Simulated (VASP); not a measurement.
Ni, 4 atoms in the cell. The cell holds a slab with vacuum, 4 atoms: a = 2.489 Å, b = 2.489 Å, c = 19.097 Å, α = 90.00°, β = 90.00°, γ = 120.00°. 

```yaml
Program: VASP 6.6.1
Task: single point
Functional: PBE
Potentials_or_basis: VASP PAW PBE potentials, release 64 (Ni)
Cutoff: 600 eV
k_mesh: 8 × 8 × 1
Occupations: fermi-dirac, width 0.1 eV
Spin: no spin polarisation
Hubbard_terms: Ni d U = 3.0 eV
Dipole_correction: no
Further_INCAR_settings: ALGO = Normal; EDIFF = 1e-06; NBANDS = 28
```

Potentials or basis: VASP PAW PBE potentials, release 64 (Ni).

Run with:

```sh
$ cat potpaw_PBE.64/Ni/POTCAR > POTCAR
$ mpirun -np 1 vasp_std > vasp.out
```

Hardware: 1 thread of Intel Xeon 8481C (shared host).

Task: How long does it take, and how much memory?

Result: Wall time 96 s on 1 thread of Intel Xeon 8481C, with other jobs on the host, peak memory 0.24 GiB. Counts: scf iterations 28, k points 10.
